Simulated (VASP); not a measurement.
The system is Ca.

```
Ca
1.0
     0.00000    2.79420    2.79420
     2.79420    0.00000    2.79420
     2.79420    2.79420    0.00000
Ca
1
Cartesian
  0.0000 0.0000 0.0000
```

* Program: VASP 6.6.1
* Task: relaxation of cell and atoms
* Functional: PBEsol
* Potentials or basis: VASP PAW PBE potentials, release 64 (Ca_sv)
* Cutoff: 600 eV
* k mesh: 13 × 13 × 13
* Occupations: fermi-dirac, width 0.05 eV
* Spin: no spin polarisation

At the start: pressure -1.2 GPa; volume 43.63 Å³/atom.

**Question.** Where does the relaxation end?

**Answer.** Over 3 steps the energy falls by 11.1 meV/atom and the volume is 40.61 Å³/atom (-6.9 %); space group Fm-3m (No. 225, to 0.1 Å) before and after.

Step by step:
| step | energy change (eV) | largest force (eV/Å) | pressure (GPa) | volume (Å³) |
| --- | --- | --- | --- | --- |
| 1 | 0.0000 | 0.0000 | -1.15 | 43.63 |
| 2 | -0.0097 | 0.0000 | -0.43 | 41.68 |
| 3 | -0.0111 | 0.0000 | 0.02 | 40.61 |

Final structure:
```xyz
1
Lattice="0.0000 2.7281 2.7281 2.7281 0.0000 2.7281 2.7281 2.7281 0.0000" Properties=species:S:1:pos:R:3 pbc="T T T"
Ca    0.0000    0.0000    0.0000
```

Caveat: the PAW data sets were made with another functional, which shifts forces and pressure a little.

The PBEsol cell relaxation behind this took 38 s of wall time on one MPI rank of AMD EPYC 9R45 (Zen 5). Launch command: `mpirun -np 1 vasp_std > vasp.out`. The host was shared, so the time is rough.
